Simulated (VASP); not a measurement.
A run of VASP 6.6.1 is set up as follows.

Contents of INCAR:

```
PREC = Accurate
ENCUT = 640
EDIFF = 1E-7
ISMEAR = 0
SIGMA = 0.02
LREAL = False
LASPH = True
NELM = 120
ALGO = Normal
ISIF = 2
LWAVE = False
LCHARG = False
GGA = PE
IVDW = 12
IBRION = 2
NSW = 80
EDIFFG = -0.03
NELECT = 64.0
GGA_COMPAT = False
NELMIN = 4
KPAR = 8
```

File KPOINTS:

```
Automatic mesh
0
Gamma
  3 3 3
```

Contents of POSCAR:

```
HC16
1.0
    0.0000000000      3.5700000000      3.5700000000
    3.5700000000      0.0000000000      3.5700000000
    3.5700000000      3.5700000000      0.0000000000
C H
16 1
Direct
    0.0000000000      0.0000000000      0.0000000000
    0.1250000000      0.1250000000      0.1250000000
    0.0000000000      0.0000000000      0.5000000000
    0.1250000000      0.1250000000      0.6250000000
    0.0000000000      0.5000000000      0.0000000000
    0.1250000000      0.6250000000      0.1250000000
    0.0000000000      0.5000000000      0.5000000000
    0.1250000000      0.6250000000      0.6250000000
    0.5000000000      0.0000000000      0.0000000000
    0.6250000000      0.1250000000      0.1250000000
    0.5000000000      0.0000000000      0.5000000000
    0.6250000000      0.1250000000      0.6250000000
    0.5000000000      0.5000000000      0.0000000000
    0.6250000000      0.6250000000      0.1250000000
    0.5000000000      0.5000000000      0.5000000000
    0.6250000000      0.6250000000      0.6250000000
    0.2385603200      0.2607768200      0.7536830300
```

Potentials or basis: VASP PAW PBE potentials, release 64 (C, H).

The run is started by

```sh
$ cat potpaw_PBE.64/C/POTCAR potpaw_PBE.64/H/POTCAR > POTCAR
$ mpirun -np 8 vasp_std > vasp.out
```

Task: Predict the energy gained by relaxing.

Result: 54.6 meV/atom.

Task: What does it give for the dispersion energy per atom?

Result: -0.190 eV.

Step by step:
```csv
step,energy change (eV),largest force (eV/Å),pressure (GPa)
1,0.0000,1.2912,-20.69
3,-0.1107,0.3648,-20.86
5,-0.1162,0.4309,-20.84
7,-0.1546,0.7735,-20.77
9,-0.4546,1.6153,-19.66
11,-0.5267,2.0516,-18.82
13,-0.5338,2.2501,-18.34
15,-0.5384,2.2844,-18.21
17,-0.5420,2.7133,-17.68
19,-0.5499,2.5334,-17.88
21,-0.6041,2.3054,-17.94
23,-0.7694,1.4348,-18.00
25,-0.8567,1.0487,-17.66
27,-0.8996,0.4842,-17.57
29,-0.9066,0.3695,-17.47
31,-0.9195,0.2032,-17.29
33,-0.9245,0.1773,-17.17
35,-0.9268,0.0931,-17.06
37,-0.9275,0.0712,-16.98
39,-0.9279,0.0751,-16.90
41,-0.9284,0.0513,-16.78
43,-0.9287,0.0318,-16.72
44,-0.9288,0.0291,-16.69
```

Caveat: the k points lie up to 0.51 Å⁻¹ apart; the cell carries a net charge on a neutralising background, which shifts energy and pressure; the cell is charged against a uniform background, so pressure and absolute levels hang on convention.

Cost: the PBE+D3(BJ) relaxation behind this (17 atoms in its input) took 3.5 min on 8 MPI ranks of Intel Xeon 6975P-C (Granite Rapids). The host was shared with other jobs, which can slow a run.
